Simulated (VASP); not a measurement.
Here is a VASP 6.6.1 calculation.

INCAR

```
PREC = Accurate ; ENCUT = 520
EDIFF = 1E-6 ; ISMEAR = -1
SIGMA = 0.02 ; LREAL = Auto
LASPH = T ; NELM = 80
ALGO = Normal ; ISIF = 2
LWAVE = F ; LCHARG = F
GGA = PE ; NBANDS = 70
```

File KPOINTS:

```
Automatic mesh
0
Gamma
  1 1 1
```

Contents of POSCAR:

```
H20CO12
1.0
    7.1530900000      0.0000000000      0.0000000000
    0.0000000000      7.1530900000      0.0000000000
    0.0000000000      0.0000000000      7.1530900000
O H C
12 20 1
Direct
    0.2994090666      0.1385135655      0.5176224541
    0.9455214460      0.6369135576      0.0285750634
    0.7694996149      0.4634360815      0.3495831871
    0.9856719264      0.9636954100      0.3553569157
    0.4058805355      0.3861408147      0.2528277989
    0.3923898623      0.5760866982      0.7761540817
    0.2880573291      0.1675359879      0.9487368396
    0.2798231254      0.7675703787      0.0949240119
    0.7349271434      0.7975014994      0.5754436195
    0.0247585309      0.4084808104      0.6995298535
    0.8326191897      0.0588696633      0.9890550797
    0.6421840072      0.1773639085      0.7419870294
    0.4284302309      0.0941551134      0.5145049203
    0.3154720547      0.2560991124      0.4490367100
    0.9640029693      0.5516776666     -0.0757854298
    0.8786552385      0.5678664745      0.1360950303
    0.6403386508      0.4112768048      0.3259011141
    0.7564702807      0.5856489992      0.4242082792
    1.0947296902      1.0205100173      0.4273817329
    0.9094950574      1.0599475192      0.3017297420
    0.3761870744      0.3131373994      0.1450422125
    0.3475560911      0.5085354721      0.2274821091
    0.2696736655      0.5408431880      0.7220795488
    0.4585990111      0.6366758981      0.6762252397
    0.2627256193      0.0358306690      0.9732157711
    0.3589917085      0.1764412303      0.8340311670
    0.3498907465      0.6953917817     -0.0015517769
    0.1378704867      0.7296566938      0.0852498710
    0.8393435564      0.8412727926      0.4985817318
    0.7673606791      0.7736516666      0.7107138314
   -0.0476157856      0.3789551089      0.5907097492
    0.0438971130      0.2925449002      0.7721977495
    0.7382403968      0.1256380110      0.8690230376
```

Potentials or basis: VASP PAW PBE potentials, release 64 (O, H, C).

The run is started by

```sh
$ cat potpaw_PBE.64/O/POTCAR potpaw_PBE.64/H/POTCAR potpaw_PBE.64/C/POTCAR > POTCAR
$ mpirun -np 1 vasp_gam > vasp.out
```

(1) Predict the largest force.

(2) Predict the pressure.

(3) Estimate the band gap on the k mesh.

Results:

(1) 2.412 eV/Å.

(2) -1.1 GPa.

(3) 3.95 eV.

Caveat: the k points lie up to 0.88 Å⁻¹ apart; the atoms stand as in a frame of molecular dynamics.

The PBE single point behind this (33 atoms in its input) took 30 s on one MPI rank of Intel Xeon 6975P-C (Granite Rapids). The host was shared with other jobs, which can slow a run.
